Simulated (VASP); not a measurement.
# Pb (Fd-3m) in VASP: a series of runs

Runs on Pb. Level: PBE. Tasks: relaxation of cell and atoms.

All numbers are computed with VASP 6.6.1; they aren't measurements. Logs are shortened: lines on timing, memory, paths and dates and some standing lists are left out, and cuts for length are marked.

## Step 1: The cell of the first run

Symmetry: Fd-3m, No. 227, cubic system. Conventional cell: a = 6.810 Å, b = 6.810 Å, c = 6.810 Å, α = 90.00°, β = 90.00°, γ = 90.00°. Pb (site symmetry -43m) has 4 Pb at 2.95 Å within 3.9 Å.

This isn't the form of Pb at room conditions, which is fcc.

## Step 2: Relaxation of cell and atoms, PBE

File INCAR:

```
ALGO     = Normal         # electronic algorithm
EDIFF    = 1E-6           # SCF threshold, eV
EDIFFG   = -0.03          # ionic threshold
ENCUT    = 600            # plane-wave cutoff, eV
GGA      = PE             # functional
IBRION   = 2              # ionic algorithm
ISIF     = 3              # what is computed and relaxed
ISMEAR   = -1             # smearing method
LASPH    = True           # aspherical terms in the spheres
LCHARG   = False          # write CHGCAR
LREAL    = False          # projectors in reciprocal space
LWAVE    = False          # write WAVECAR
NELM     = 60             # most SCF steps
NSW      = 60             # ionic steps
PREC     = Accurate       # precision mode
SIGMA    = 0.05           # smearing width, eV
```

File KPOINTS:

```
k-points
0
Gamma
  11 11 11
```

File POSCAR:

```
Pb
1.0
    0.0000000000      3.4050000000      3.4050000000
    3.4050000000      0.0000000000      3.4050000000
    3.4050000000      3.4050000000      0.0000000000
Pb
2
Direct
    0.0000000000      0.0000000000      0.0000000000
    0.2500000000      0.2500000000      0.2500000000
```

Potentials or basis: VASP PAW PBE potentials, release 64 (Pb_d).

Command:

```console
$ cat potpaw_PBE.64/Pb_d/POTCAR > POTCAR
$ mpirun -np 1 vasp_std > vasp.out
```

OUTCAR:

```text
EDIFF = 1E-6
   EDIFFG = -0.03
   ENCUT = 600
   GGA = PE
   IBRION = 2
   ISIF = 3
   ISMEAR = -1
   LASPH = True
   LREAL = False
   NELM = 60
   NSW = 60
   PREC = Accurate

 ion  position               nearest neighbor table
   1  0.000  0.000  0.000-   2 2.95   2 2.95   2 2.95   2 2.95
   2  0.250  0.250  0.250-   1 2.95   1 2.95   1 2.95   1 2.95

  LATTYP: Found a face centered cubic cell.
 ALAT       =     6.8100000000

  Lattice vectors:

 A1 = (   0.0000000000,   3.4050000000,   3.4050000000)
 A2 = (   3.4050000000,   0.0000000000,   3.4050000000)
 A3 = (   3.4050000000,   3.4050000000,   0.0000000000)

Analysis of symmetry for initial positions (statically):
=====================================================================
 Subroutine PRICEL returns:
 Original cell was already a primitive cell.

 Routine SETGRP: Setting up the symmetry group for a
 face centered cubic supercell.

 Subroutine GETGRP returns: Found 48 space group operations
 (whereof 24 operations were pure point group operations)
 out of a pool of 48 trial point group operations.

The static configuration has the point symmetry T_d .
 The point group associated with its full space group is O_h .

Analysis of symmetry for dynamics (positions and initial velocities):
=====================================================================
 Subroutine PRICEL returns:
 Original cell was already a primitive cell.

 Routine SETGRP: Setting up the symmetry group for a
 face centered cubic supercell.

 Subroutine GETGRP returns: Found 48 space group operations
 (whereof 24 operations were pure point group operations)
 out of a pool of 48 trial point group operations.

The dynamic configuration has the point symmetry T_d .
 The point group associated with its full space group is O_h .

 Subroutine INISYM returns: Found 48 space group operations
 (whereof 24 operations are pure point group operations),
 and found     1 'primitive' translations

----------------------------------------------------------------------------------------

                                     Primitive cell

  volume of cell :      78.9553

  direct lattice vectors                    reciprocal lattice vectors
     0.000000000  3.405000000  3.405000000    -0.146842878  0.146842878  0.146842878
     3.405000000  0.000000000  3.405000000     0.146842878 -0.146842878  0.146842878
     3.405000000  3.405000000  0.000000000     0.146842878  0.146842878 -0.146842878

  length of vectors
     4.815397180  4.815397180  4.815397180     0.254339326  0.254339326  0.254339326

  position of ions in fractional coordinates (direct lattice)
     0.000000000  0.000000000  0.000000000
     0.250000000  0.250000000  0.250000000

  ion indices of the primitive-cell ions
   primitive index   ion index
                 1           1
                 2           2

----------------------------------------------------------------------------------------

 KPOINTS: k-points

Automatic generation of k-mesh.
 Grid dimensions read from file:
 generate k-points for:   11   11   11

 Generating k-lattice:

  Cartesian coordinates                     Fractional coordinates (reciprocal lattice)
    -0.013349353  0.013349353  0.013349353     0.090909091  0.000000000  0.000000000
     0.013349353 -0.013349353  0.013349353     0.000000000  0.090909091  0.000000000
     0.013349353  0.013349353 -0.013349353     0.000000000  0.000000000  0.090909091

  Length of vectors
     0.023121757  0.023121757  0.023121757

  Shift w.r.t. Gamma in fractional coordinates (k-lattice)
     0.000000000  0.000000000  0.000000000

 Subroutine IBZKPT returns following result:
 ===========================================

 Found     56 irreducible k-points:

 Following reciprocal coordinates:
            Coordinates               Weight
  0.000000  0.000000  0.000000      1.000000
  0.090909  0.000000  0.000000      8.000000
  0.181818  0.000000  0.000000      8.000000
  0.272727  0.000000  0.000000      8.000000
  0.363636  0.000000  0.000000      8.000000
  0.454545  0.000000  0.000000      8.000000
[... 16 lines left out ...]
 -0.272727  0.181818  0.000000     24.000000
 -0.181818  0.181818  0.000000     12.000000
 [... further k-points ...]
   k-points           NKPTS =     56   k-points in BZ     NKDIM =     56   number of bands    NBANDS=     18
   number of dos      NEDOS =    301   number of ions     NIONS =      2
   total plane-waves  NPLWV =  64000
   dimension x,y,z NGX =    40 NGY =   40 NGZ =   40
   dimension x,y,z NGXF=    80 NGYF=   80 NGZF=   80
   ions per type =               2
   NGX,Y,Z   is equivalent  to a cutoff of  13.81, 13.81, 13.81 a.u.
   NGXF,Y,Z  is equivalent  to a cutoff of  27.62, 27.62, 27.62 a.u.
 SYSTEM =  unknown system
   PREC   = accura    normal or accurate (medium, high low for compatibility)
   ISTART =      0    job   : 0-new  1-cont  2-samecut
   ICHARG =      2    charge: 1-file 2-atom 10-const
   ISPIN  =      1    spin polarized calculation?
   LNONCOLLINEAR =      F non collinear calculations
   LSORBIT =      F    spin-orbit coupling
   LASPH  =      T    aspherical Exc in radial PAW
   ENCUT  =  600.0 eV  44.10 Ry    6.64 a.u.   9.62  9.62  9.62*2*pi/ulx,y,z
   NELM   =     60;   NELMIN=  2; NELMDL= -5     # of ELM steps
   EDIFF  = 0.1E-05   stopping-criterion for ELM
   LREAL  =      F    real-space projection
   EDIFFG = -.3E-01   stopping-criterion for IOM
   NSW    =     60    number of steps for IOM
   IBRION =      2    ionic relax: 0-MD 1-quasi-New 2-CG
   NFREE  =      1    steps in history (QN), initial steepest desc. (CG)
   ISIF   =      3    stress and relaxation
   ISYM   =      2    0-nonsym 1-usesym 2-fastsym
   POTIM  = 0.5000    time-step for ionic-motion
   TEBEG  =    0.0;   TEEND  =   0.0 temperature during run
   PSTRESS=    0.0 pullay stress
   NELECT =      28.0000    total number of electrons
   NUPDOWN=      -1.0000    fix difference up-down
   EMIN   =  10.00;   EMAX   =-10.00  energy-range for DOS
   EFERMI =   0.00;   METHOD = LEGACY
   ISMEAR =    -1;   SIGMA  =   0.05  broadening in eV -4-tet -1-fermi 0-gaus
   EFERMI_NEDOS =   21; number of points for ismear=-14 and -15
   IALGO  =     38    algorithm
   IMIX   =      4    mixing-type and parameters
     AMIX     =   0.40;   BMIX     =  1.00
     AMIX_MAG =   1.60;   BMIX_MAG =  1.00
  volume/ion in A,a.u.               =      39.48       266.41
  Fermi-wavevector in a.u.,A,eV,Ry     =   1.158778  2.189774 18.269460  1.342767
  Thomas-Fermi vector in A             =   2.295377
   LORBIT       =      0    0 simple, 1 ext, 2 COOP (PROOUT), +10 PAW based schemes
   GGA     = PE    functional components
   LHFCALC =     F    Hartree Fock is set to
   AEXX    =    0.0000 exact exchange contribution
   IVDW    =     0    specifies the selected vdW correction
   LEPSILON=     F    determine dielectric tensor
   LRPA    =     F    only Hartree local field effects (RPA)
 conjugate gradient relaxation of ions
 non-spin polarized calculation
  energy-cutoff  :      600.00
  volume of cell :       78.96
 maximum number of plane-waves:      2685
   NGX = 19   NGY = 19   NGZ = 19

--------------------------------------- Ionic step        1  -------------------------------------------

 number of electron      28.0000003 magnetization

 Free energy of the ion-electron system (eV)
  ---------------------------------------------------
  ext. energy  EPLUGINS =         0.00000000
  ---------------------------------------------------
  free energy    TOTEN  =        -6.51796892 eV

  energy without entropy =       -6.51338805  energy(sigma->0) =       -6.51567848

------------------------ aborting loop because EDIFF is reached ----------------------------------------

  FORCE on cell =-STRESS in cart. coord.  units (eV):
  Direction    XX          YY          ZZ          XY          YZ          ZX
  --------------------------------------------------------------------------------------
  -------------------------------------------------------------------------------------
  Total        1.7307453      1.7307453      1.7307453     -0.0000000      0.0000000     -0.0000000
  in kB       35.1206378     35.1206378     35.1206378     -0.0000000      0.0000000     -0.0000000
  external PRESSURE =      35.1206378 kB  Pullay stress =       0.0000000 kB
[... 57 lines left out ...]
  energy  without entropy=       -6.5969812115  energy(sigma->0) =       -6.60028691

--------------------------------------- Ionic step        3  -------------------------------------------

 number of electron      27.9999998 magnetization

 Free energy of the ion-electron system (eV)
  ---------------------------------------------------
  ext. energy  EPLUGINS =         0.00000000
  ---------------------------------------------------
  free energy    TOTEN  =        -6.60544293 eV

  energy without entropy =       -6.59904842  energy(sigma->0) =       -6.60224568

 E-fermi :   3.6676     XC(G=0):  -8.1022

 val. band max:        3.6465846014   @ k =  -0.1818   0.0909   0.0000
 cond. band min:       3.6937528499   @ k =  -0.4545   0.0909   0.0000
 fundamental gap:      0.0471682485
 Fermi energy:         3.6675812348

 k-point     1 :       0.0000    0.0000    0.0000
  band No.  band energies     occupation
      1     -13.3856      2.00000
      2     -13.3856      2.00000
      3     -13.3856      2.00000
      4     -13.3211      2.00000
      5     -13.3211      2.00000
      6     -12.9675      2.00000
[... 10 lines left out ...]
     17       6.0277      0.00000
     18       6.0277      0.00000
[... 466 lines left out ...]
      2     -13.4261      2.00000
      3     -13.3550      2.00000
      4     -13.2741      2.00000
      5     -13.2426      2.00000
      6     -13.0557      2.00000
[... 10 lines left out ...]
     17       6.8410      0.00000
     18       7.7108      0.00000

 [... further k-points ...]

------------------------ aborting loop because EDIFF is reached ----------------------------------------

  FORCE on cell =-STRESS in cart. coord.  units (eV):
  Direction    XX          YY          ZZ          XY          YZ          ZX
  --------------------------------------------------------------------------------------
  -------------------------------------------------------------------------------------
  Total        0.0146935      0.0146935      0.0146935     -0.0000000     -0.0000000      0.0000000
  in kB        0.2681029      0.2681029      0.2681029     -0.0000000     -0.0000000      0.0000000
  external PRESSURE =       0.2681029 kB  Pullay stress =       0.0000000 kB
[... 17 lines left out ...]
  FREE ENERGIE OF THE ION-ELECTRON SYSTEM (eV)
  ---------------------------------------------------
  free  energy   TOTEN  =        -6.6054429326 eV

  energy  without entropy=       -6.5990484246  energy(sigma->0) =       -6.60224568

 reached required accuracy - stopping structural energy minimisation
```

It took 4.5 min on 1 thread of Intel Xeon 6975P-C (Granite Rapids), shared host; peak memory 0.29 GiB.

Results:

```yaml
Free_energy: -6.6054 eV
Relaxed_volume: 43.90 Å³/atom
Relaxed_cell: a = 4.989 Å, b = 4.989 Å, c = 4.989 Å, α = 60.00°, β = 60.00°, γ = 60.00°
Space_group_after_relaxing_to_0.1_Å: Fd-3m (No. 227)
Energy_gained_by_relaxing: 43.7 meV/atom
Ionic_steps: 3
Pressure_after_relaxing: 0.0 GPa
Band_gap_on_the_k_mesh: zero (bands 14 and 15 overlap by 1.02 eV)
```

The path:
| step | energy change (eV) | largest force (eV/Å) | pressure (GPa) | volume (Å³) |
| --- | --- | --- | --- | --- |
| 1 | 0.0000 | 0.0000 | 3.51 | 78.96 |
| 2 | -0.0856 | 0.0000 | -0.38 | 89.26 |
| 3 | -0.0875 | 0.0000 | 0.03 | 87.81 |

Final structure:
```
Pb
1.0
     0.00000    3.52778    3.52778
     3.52778    0.00000    3.52778
     3.52778    3.52778    0.00000
Pb
2
Direct
  0.00000 0.00000 0.00000
  0.25000 0.25000 0.25000
```

Caveat: spin-orbit coupling is left out, which moves the levels of the heavy elements.

(Continued in part 2 of 2.)

The gap in the log of VASP goes by the Fermi energy; the results here count the filled bands.